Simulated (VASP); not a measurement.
# Co (P-3m1) in VASP: notebook

The runs below take Co through single point, with LDA.

Program: VASP 6.6.1. These are calculated values, not measurements. Logs are shortened: lines on timing, memory, paths and dates and some standing lists are left out, and cuts for length are marked.

**1. The cell of the first run**

It takes space group P-3m1 (No. 164, trigonal). The conventional cell has a = 2.438 Å, b = 2.438 Å, c = 4.231 Å, α = 90.00°, β = 90.00°, γ = 120.00°. Within 3.2 Å of Co (site symmetry 3m) lie 12 Co at 2.44 to 2.61 Å.

**2. Single point, LDA, collinear spin, antiferromagnetic start**

File INCAR:

```
SYSTEM = Co
PREC = Accurate
ENCUT = 600
EDIFF = 1E-6
ISMEAR = -1
SIGMA = 0.1
LREAL = .False.
LASPH = .True.
NELM = 200
ALGO = Normal
ISIF = 2
LWAVE = .False.
LCHARG = .True.
ISPIN = 2
MAGMOM = 2.5 -2.5
LORBIT = 11
LMAXMIX = 4
LELF = .True.
LVHAR = .True.
NBANDS = 20
GGA_COMPAT = .False.
```

File KPOINTS:

```
Automatic mesh
0
Gamma
  16 16 9
  0 0 0
```

File POSCAR:

```
Co
1.0
    2.4376177000      0.0000000000      0.0000000000
   -1.2188083600      2.1110385800      0.0000000000
    0.0000000000      0.0000000000      4.2308309038
Co
2
Direct
    0.6666666667      0.3333333333      0.2598610000
    0.3333333333      0.6666666667      0.7401390000
```

Potentials or basis: VASP PAW LDA potentials, release 64 (Co).

On the command line:

```bash
$ cat potpaw_LDA.64/Co/POTCAR > POTCAR
$ mpirun -np 1 vasp_std > vasp.out
```

OUTCAR:

```text
SYSTEM = Co
   PREC = Accurate
   ENCUT = 600
   EDIFF = 1E-6
   ISMEAR = -1
   LREAL = .False.
   LASPH = .True.
   NELM = 200
   ISIF = 2
   ISPIN = 2
   LORBIT = 11

 ion  position               nearest neighbor table
   1  0.667  0.333  0.260-   2 2.47   2 2.47   2 2.47   2 2.61   2 2.61   2 2.61
   2  0.333  0.667  0.740-   1 2.47   1 2.47   1 2.47   1 2.61   1 2.61   1 2.61

  LATTYP: Found a hexagonal cell.
 ALAT       =     2.4376177000
 C/A-ratio  =     1.7356416898

  Lattice vectors:

 A1 = (   2.4376177000,   0.0000000000,   0.0000000000)
 A2 = (  -1.2188083600,   2.1110385800,   0.0000000000)
 A3 = (   0.0000000000,   0.0000000000,   4.2308309038)

Analysis of symmetry for initial positions (statically):
=====================================================================
 Subroutine PRICEL returns:
 Original cell was already a primitive cell.

 Routine SETGRP: Setting up the symmetry group for a
 hexagonal supercell.

 Subroutine GETGRP returns: Found 12 space group operations
 (whereof 12 operations were pure point group operations)
 out of a pool of 24 trial point group operations.

The static configuration has the point symmetry D_3d.

Analysis of symmetry for dynamics (positions and initial velocities):
=====================================================================
 Subroutine PRICEL returns:
 Original cell was already a primitive cell.

 Routine SETGRP: Setting up the symmetry group for a
 hexagonal supercell.

 Subroutine GETGRP returns: Found 12 space group operations
 (whereof 12 operations were pure point group operations)
 out of a pool of 24 trial point group operations.

The dynamic configuration has the point symmetry D_3d.

Analysis of structural, dynamic, and magnetic symmetry:
=====================================================================
 Subroutine PRICEL returns:
 Original cell was already a primitive cell.

 Routine SETGRP: Setting up the symmetry group for a
 hexagonal supercell.

 Subroutine GETGRP returns: Found 12 space group operations
 (whereof 12 operations were pure point group operations)
 out of a pool of 24 trial point group operations.

The overall configuration has the point symmetry D_3d.

 Subroutine INISYM returns: Found 12 space group operations
 (whereof 12 operations are pure point group operations),
 and found     1 'primitive' translations

----------------------------------------------------------------------------------------

                                     Primitive cell

  volume of cell :      21.7715

  direct lattice vectors                    reciprocal lattice vectors
     2.437617700  0.000000000  0.000000000     0.410236601  0.236850147  0.000000000
    -1.218808360  2.111038580  0.000000000     0.000000000  0.473700485  0.000000000
     0.000000000  0.000000000  4.230830904     0.000000000  0.000000000  0.236360191

  length of vectors
     2.437617700  2.437617219  4.230830904     0.473700392  0.473700485  0.236360191

  position of ions in fractional coordinates (direct lattice)
     0.666666667  0.333333333  0.259861000
     0.333333333  0.666666667  0.740139000

  ion indices of the primitive-cell ions
   primitive index   ion index
                 1           1
                 2           2

----------------------------------------------------------------------------------------

 KPOINTS: Automatic mesh

Automatic generation of k-mesh.
 Grid dimensions read from file:
 generate k-points for:   16   16    9

 Generating k-lattice:

  Cartesian coordinates                     Fractional coordinates (reciprocal lattice)
     0.025639788  0.014803134  0.000000000     0.062500000  0.000000000  0.000000000
     0.000000000  0.029606280  0.000000000     0.000000000  0.062500000  0.000000000
     0.000000000  0.000000000  0.026262243     0.000000000  0.000000000  0.111111111

  Length of vectors
     0.029606274  0.029606280  0.026262243

  Shift w.r.t. Gamma in fractional coordinates (k-lattice)
     0.000000000  0.000000000  0.000000000

 Subroutine IBZKPT returns following result:
 ===========================================

 Found    234 irreducible k-points:

 Following reciprocal coordinates:
            Coordinates               Weight
  0.000000  0.000000  0.000000      1.000000
  0.062500 -0.000000  0.000000      6.000000
  0.125000 -0.000000  0.000000      6.000000
  0.187500 -0.000000  0.000000      6.000000
  0.250000 -0.000000  0.000000      6.000000
  0.312500 -0.000000  0.000000      6.000000
[... 16 lines left out ...]
  0.187500  0.187500  0.000000      6.000000
  0.250000  0.187500  0.000000     12.000000
 [... further k-points ...]
   k-points           NKPTS =    234   k-points in BZ     NKDIM =    234   number of bands    NBANDS=     20
   number of dos      NEDOS =    301   number of ions     NIONS =      2
   total plane-waves  NPLWV =  14400
   dimension x,y,z NGX =    20 NGY =   20 NGZ =   36
   dimension x,y,z NGXF=    40 NGYF=   40 NGZF=   72
   ions per type =               2
   NGX,Y,Z   is equivalent  to a cutoff of  13.64, 13.64, 14.15 a.u.
   NGXF,Y,Z  is equivalent  to a cutoff of  27.28, 27.28, 28.29 a.u.
 SYSTEM =  Co
   PREC   = accura    normal or accurate (medium, high low for compatibility)
   ISTART =      0    job   : 0-new  1-cont  2-samecut
   ICHARG =      2    charge: 1-file 2-atom 10-const
   ISPIN  =      2    spin polarized calculation?
   LNONCOLLINEAR =      F non collinear calculations
   LSORBIT =      F    spin-orbit coupling
   LASPH  =      T    aspherical Exc in radial PAW
   ENCUT  =  600.0 eV  44.10 Ry    6.64 a.u.   4.87  4.87  8.45*2*pi/ulx,y,z
   NELM   =    200;   NELMIN=  2; NELMDL= -5     # of ELM steps
   EDIFF  = 0.1E-05   stopping-criterion for ELM
   LREAL  =      F    real-space projection
   EDIFFG = 0.1E-04   stopping-criterion for IOM
   NSW    =      0    number of steps for IOM
   IBRION =     -1    ionic relax: 0-MD 1-quasi-New 2-CG
   NFREE  =      0    steps in history (QN), initial steepest desc. (CG)
   ISIF   =      2    stress and relaxation
   ISYM   =      2    0-nonsym 1-usesym 2-fastsym
   POTIM  = 0.5000    time-step for ionic-motion
   TEBEG  =    0.0;   TEEND  =   0.0 temperature during run
   PSTRESS=    0.0 pullay stress
   NELECT =      18.0000    total number of electrons
   NUPDOWN=      -1.0000    fix difference up-down
   EMIN   =  10.00;   EMAX   =-10.00  energy-range for DOS
   EFERMI =   0.00;   METHOD = LEGACY
   ISMEAR =    -1;   SIGMA  =   0.10  broadening in eV -4-tet -1-fermi 0-gaus
   EFERMI_NEDOS =   21; number of points for ismear=-14 and -15
   IALGO  =     38    algorithm
   IMIX   =      4    mixing-type and parameters
     AMIX     =   0.40;   BMIX     =  1.00
     AMIX_MAG =   1.60;   BMIX_MAG =  1.00
  volume/ion in A,a.u.               =      10.89        73.46
  Fermi-wavevector in a.u.,A,eV,Ry     =   1.536514  2.903590 32.121658  2.360875
  Thomas-Fermi vector in A             =   2.643152
   LORBIT       =     11    0 simple, 1 ext, 2 COOP (PROOUT), +10 PAW based schemes
   GGA     = CA    functional components
   LHFCALC =     F    Hartree Fock is set to
   AEXX    =    0.0000 exact exchange contribution
   IVDW    =     0    specifies the selected vdW correction
   LEPSILON=     F    determine dielectric tensor
   LRPA    =     F    only Hartree local field effects (RPA)
 spin polarized calculation
  energy-cutoff  :      600.00
  volume of cell :       21.77
 maximum number of plane-waves:       742
   NGX =  9   NGY =  9   NGZ = 17

 number of electron      18.0000006 magnetization       0.0000000

 number of electron      18.0000006 magnetization      -0.0000000

 Free energy of the ion-electron system (eV)
  ---------------------------------------------------
  ext. energy  EPLUGINS =         0.00000000
  ---------------------------------------------------
  free energy    TOTEN  =       -15.83032008 eV

  energy without entropy =      -15.64554280  energy(sigma->0) =      -15.73793144

 E-fermi :   9.7880     XC(G=0): -13.7251

 val. band max:        9.7854782456   @ k =   0.2500   0.1875   0.1111
 cond. band min:       9.7891495351   @ k =   0.4375  -0.0000   0.2222
 fundamental gap:      0.0036712895
 Fermi energy:         9.7880218261

 spin component 1

 k-point     1 :       0.0000    0.0000    0.0000
  band No.  band energies     occupation
      1       1.0523      1.00000
      2       5.0882      1.00000
      3       7.6636      1.00000
      4       8.0363      1.00000
      5       8.0363      1.00000
      6       8.2829      1.00000
[... 12 lines left out ...]
     19      37.2881      0.00000
     20      37.2881      0.00000

 k-point     2 :       0.0625   -0.0000    0.0000
  band No.  band energies     occupation
      1       1.1966      1.00000
      2       5.1915      1.00000
      3       7.6520      1.00000
      4       8.0289      1.00000
      5       8.1081      1.00000
      6       8.2385      1.00000
[... 498 lines left out ...]
 k-point    24 :       0.2500    0.1875    0.0000
  band No.  band energies     occupation
      1       5.2787      1.00000
      2       6.3353      1.00000
      3       6.5043      1.00000
      4       6.8682      1.00000
      5       7.8079      1.00000
      6       8.0521      1.00000
[... 12 lines left out ...]
     19      30.6418      0.00000
     20      39.3840      0.00000

 [... further k-points ...]

 spin component 2

 k-point     1 :       0.0000    0.0000    0.0000
  band No.  band energies     occupation
      1       1.0523      1.00000
      2       5.0882      1.00000
      3       7.6636      1.00000
      4       8.0363      1.00000
      5       8.0363      1.00000
      6       8.2829      1.00000
[... 12 lines left out ...]
     19      37.2881      0.00000
     20      37.2881      0.00000

 k-point     2 :       0.0625   -0.0000    0.0000
  band No.  band energies     occupation
      1       1.1966      1.00000
      2       5.1915      1.00000
      3       7.6520      1.00000
      4       8.0289      1.00000
      5       8.1081      1.00000
      6       8.2385      1.00000
[... 498 lines left out ...]
 k-point    24 :       0.2500    0.1875    0.0000
  band No.  band energies     occupation
      1       5.2787      1.00000
      2       6.3353      1.00000
      3       6.5043      1.00000
      4       6.8682      1.00000
      5       7.8079      1.00000
      6       8.0521      1.00000
[... 12 lines left out ...]
     19      30.6418      0.00000
     20      39.3833      0.00000

 [... further k-points ...]
[... 5 lines left out ...]
  --------------------------------------------------------------------------------------
  -------------------------------------------------------------------------------------
  Total       -2.8765550     -2.8765542     -5.1568587     -0.0000007     -0.0000000      0.0000000
  in kB     -211.6877997   -211.6877450   -379.4970308     -0.0000491     -0.0000000      0.0000000
  external PRESSURE =    -267.6241918 kB  Pullay stress =       0.0000000 kB

 VOLUME and BASIS-vectors are now :
 -----------------------------------------------------------------------------
  energy-cutoff  :      600.00
  volume of cell :       21.77
      direct lattice vectors                 reciprocal lattice vectors
     2.437617700  0.000000000  0.000000000     0.410236601  0.236850147  0.000000000
    -1.218808360  2.111038580  0.000000000     0.000000000  0.473700485  0.000000000
     0.000000000  0.000000000  4.230830904     0.000000000  0.000000000  0.236360191

 POSITION                                       TOTAL-FORCE (eV/Angst)
 -----------------------------------------------------------------------------------
      1.21881      0.70368      1.09943         0.000000     -0.000000     -0.311477
      0.00000      1.40736      3.13140        -0.000000      0.000000      0.311477
 -----------------------------------------------------------------------------------
    total drift:                               -0.000000      0.000000      0.000000

  FREE ENERGIE OF THE ION-ELECTRON SYSTEM (eV)
  ---------------------------------------------------
  free  energy   TOTEN  =       -15.8303200821 eV

  energy  without entropy=      -15.6455428044  energy(sigma->0) =      -15.73793144

 total charge

# of ion       s       p       d       tot
------------------------------------------
    1        0.484   0.510   7.292   8.286
    2        0.484   0.510   7.292   8.286
--------------------------------------------------
tot          0.969   1.020  14.584  16.572

 magnetization (x)

# of ion       s       p       d       tot
------------------------------------------
    1       -0.000  -0.000  -0.001  -0.001
    2        0.000   0.000   0.001   0.001
--------------------------------------------------
tot          0.000   0.000   0.000   0.000
```

Run time: 5.6 min. Hardware: 1 thread of Oxide Virtual Turin-like, shared host; peak memory 0.24 GiB.

What came out:

* Free energy: -15.8303 eV
* Pressure: -26.8 GPa
* Largest force: 0.311 eV/Å
* Band gap on the k mesh: zero (filled and empty bands overlap)
* Net moment: 0.00 μB per cell
* Valence electrons inside the program's atomic spheres: Co 8.29

Forces in eV/Å, atoms in the order of the input:
```
Co   0.000  0.000 -0.311
Co   0.000  0.000  0.311
```

Stress tensor (GPa, compression positive):
```
-21.17   0.00   0.00
  0.00 -21.17   0.00
  0.00   0.00 -37.95
```

Levels at points of the mesh, in eV from the Fermi level:
Spin up:
```
           k point  band 7  band 8  band 9  band 10  band 11  band 12
(0.00, 0.00, 0.00)   -1.51   -0.73   -0.73    -0.61     0.16     0.16
(0.50, 0.00, 0.00)   -1.52    0.27    0.42     0.53     2.05     4.05
```
Spin down:
| k point | band 6 | band 7 | band 8 | band 9 | band 10 | band 11 | band 12 | band 13 |
| --- | --- | --- | --- | --- | --- | --- | --- | --- |
| (0.00, 0.00, 0.00) | -1.51 | -1.51 | -0.73 | -0.73 | -0.61 | 0.16 | 0.16 | 5.86 |
| (0.50, 0.00, 0.00) | -1.61 | -1.52 | 0.27 | 0.42 | 0.53 | 2.05 | 4.05 | 9.43 |

Caveat: the stress differs along the axes, from -38 to -21 GPa; the moments typed at the start vanished in this run.

[end of part 1 of 2]
